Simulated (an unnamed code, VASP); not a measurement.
**Two plane-wave programs on Sn**

The input INCAR:

```
PREC     = Accurate       # precision mode
ENCUT    = 520            # plane-wave cutoff, eV
EDIFF    = 1E-6           # SCF threshold, eV
ISMEAR   = 0              # smearing method
SIGMA    = 0.15           # smearing width, eV
LREAL    = F              # projectors in reciprocal space
LASPH    = T              # aspherical terms in the spheres
NELM     = 100            # most SCF steps
ALGO     = Fast           # electronic algorithm
ISIF     = 2              # what is computed and relaxed
LWAVE    = F              # write WAVECAR
LCHARG   = F              # write CHGCAR
GGA      = PS             # functional
NBANDS   = 21             # bands
```

File KPOINTS:

```
regular mesh
0
Gamma
  16 16 16
```

Contents of POSCAR:

```
Sn
1.0
   -2.8960383485      2.8960383485      1.6472810486
    2.8960383485     -2.8960383485      1.6472810486
    2.8960383485      2.8960383485     -1.6472810486
Sn
2
Direct
    0.7500000000      0.2500000000      0.5000000000
    0.0000000000      0.0000000000      0.0000000000
```

Input for the unnamed code:

```yaml
crystal:
  lattice:
    - [-2.8960383485, 2.8960383485, 1.6472810486]
    - [2.8960383485, -2.8960383485, 1.6472810486]
    - [2.8960383485, 2.8960383485, -1.6472810486]
  atoms:
    - { symbol: Sn, position: [0.75, 0.25, 0.5] }
    - { symbol: Sn, position: [0.0, 0.0, 0.0] }
basis:
  ecutwfc: 420
kpoints:
  mp_grid: { grid: [16, 16, 16] }
hamiltonian:
  xc: pbesol
scf:
  occupations: { method: gaussian, width: 0.15 }
output:
  forces: true
  stress: true
  eigenvalues: true
```

Change from the starting cell: strain -0.015 along x and y, +0.030 along z, atoms carried along.

Alike in both runs: task single point; functional PBEsol; k mesh 16 × 16 × 16; occupations gaussian, width 0.15 eV; no spin polarisation.

|  | VASP | unnamed code |
| --- | --- | --- |
| version | VASP 6.6.1 | unnamed code |
| potentials or method | VASP PAW PBE potentials, release 64 (Sn_d) | scalar-relativistic, plane waves, PAW |
| plane-wave cutoff (eV) | 520 | 420 |
| valence electrons in the cell | 28 | 28 |

|  | VASP | unnamed code | unnamed code less VASP |
| --- | --- | --- | --- |
| gap on the k mesh at the Fermi level (eV) | none | none | - |
| pressure (GPa) | -1.3 | -1.2 | +0.04 |
| traceless stress, the component that is largest in VASP (GPa) | -1.75 | -1.74 | +0.012 |

VASP's potentials were made for PBE, not for PBEsol. A gap of «none» marks a metal or a gap that the smearing closes.

Cost of the runs:

- unnamed code: 20 s of wall time on 1 thread of an Intel Xeon Platinum 8259CL (Skylake/Cascade Lake), started by `dft run input.yaml --threads 1 --pin off --max-ram 2560MiB --backend cpu --events-out ev --progress --plain --runs-dir out`.

Each time is that of a single run on a shared host, so it is rough. A time includes anything else that the run computed. The unnamed code was a development build. These times show the scale of the cost.
